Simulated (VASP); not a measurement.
A run of VASP 6.6.1 is set up as follows.

Contents of POSCAR:

```
TiO2
1.0
    0.0000000000     -7.5970067481      0.0000000000
    7.5970067481      0.0000000000      0.0000000000
   -1.8992516870      1.8992516870      4.8515712595
Ti O
8 16
Direct
    0.0000000000      0.0000000000      0.0000000000
    0.3750000000      0.1250000000      0.5000000000
    0.0000000000      0.5000000000      0.0000000000
    0.3750000000      0.6250000000      0.5000000000
    0.5000000000      0.0000000000      0.0000000000
    0.8750000000      0.1250000000      0.5000000000
    0.5000000000      0.5000000000      0.0000000000
    0.8750000000      0.6250000000      0.5000000000
    0.4782044933      0.2282044933      0.9128179732
    0.1032044933      0.1032044933      0.4128179732
    0.2717955067      0.0217955067      0.0871820268
    0.3967955067      0.3967955067      0.5871820268
    0.4782044933      0.7282044933      0.9128179732
    0.1032044933      0.6032044933      0.4128179732
    0.2717955067      0.5217955067      0.0871820268
    0.3967955067      0.8967955067      0.5871820268
    0.9782044933      0.2282044933      0.9128179732
    0.6032044933      0.1032044933      0.4128179732
    0.7717955067      0.0217955067      0.0871820268
    0.8967955067      0.3967955067      0.5871820268
    0.9782044933      0.7282044933      0.9128179732
    0.6032044933      0.6032044933      0.4128179732
    0.7717955067      0.5217955067      0.0871820268
    0.8967955067      0.8967955067      0.5871820268
```

INCAR.step1

```
  ALGO = Normal
  EDIFF = 1E-5
  ENCUT = 580
  GGA = PE
  GGA_COMPAT = False
  ISIF = 2
  ISMEAR = 0
  LASPH = True
  LCHARG = False
  LREAL = False
  LWAVE = True
  NBANDS = 114
  NELM = 120
  PREC = Accurate
  SIGMA = 0.01
```

Contents of INCAR.step2:

```
  AEXX = 0.1
  ALGO = Normal
  EDIFF = 1E-6
  ENCUT = 580
  GGA_COMPAT = False
  ISIF = 2
  ISMEAR = 0
  ISTART = 1
  LASPH = True
  LCHARG = False
  LHFCALC = True
  LMIXTAU = True
  LREAL = False
  LWAVE = False
  METAGGA = R2SCAN
  NBANDS = 114
  NELM = 120
  PREC = Accurate
  PRECFOCK = Fast
  SIGMA = 0.01
```

Contents of KPOINTS:

```
k-points
0
Gamma
  1 1 1
```

Potentials or basis: VASP PAW PBE potentials, release 64 (Ti_sv, O).

Command:

```bash
$ cat potpaw_PBE.64/Ti_sv/POTCAR potpaw_PBE.64/O/POTCAR > POTCAR
$ cp INCAR.step1 INCAR
$ mpirun -np 1 vasp_gam > vasp.out
$ cp INCAR.step2 INCAR
$ mpirun -np 1 vasp_gam > vasp.out
```

Q: Estimate the largest force.

A: 0.347 eV/Å.

Q: Estimate the pressure.

A: -7.2 GPa.

Forces on the atoms (eV/Å):
```
Ti  -0.001 -0.001  0.000
Ti   0.001  0.001  0.000
Ti  -0.001 -0.001  0.000
Ti   0.001  0.001  0.000
Ti  -0.001 -0.001  0.000
Ti   0.001  0.001  0.000
Ti  -0.001 -0.001  0.000
Ti   0.001  0.001  0.000
O   -0.075 -0.097 -0.324
O    0.097  0.075 -0.324
O   -0.097 -0.075  0.324
O    0.075  0.097  0.324
O   -0.075 -0.097 -0.324
O    0.097  0.075 -0.324
O   -0.097 -0.075  0.324
O    0.075  0.097  0.324
O   -0.075 -0.097 -0.324
O    0.097  0.075 -0.324
O   -0.097 -0.075  0.324
O    0.075  0.097  0.324
O   -0.075 -0.097 -0.324
O    0.097  0.075 -0.324
O   -0.097 -0.075  0.324
O    0.075  0.097  0.324
```

Caveat: the k points lie up to 1.28 Å⁻¹ apart, too coarse for converged energies, forces and pressures; the PAW data sets were made with another functional, which shifts forces and pressure a little.

Timing: the r2SCANh single point behind this (24 atoms in its input) needed 9.2 min on one MPI rank of Intel Xeon 8481C. The host was shared with other jobs.
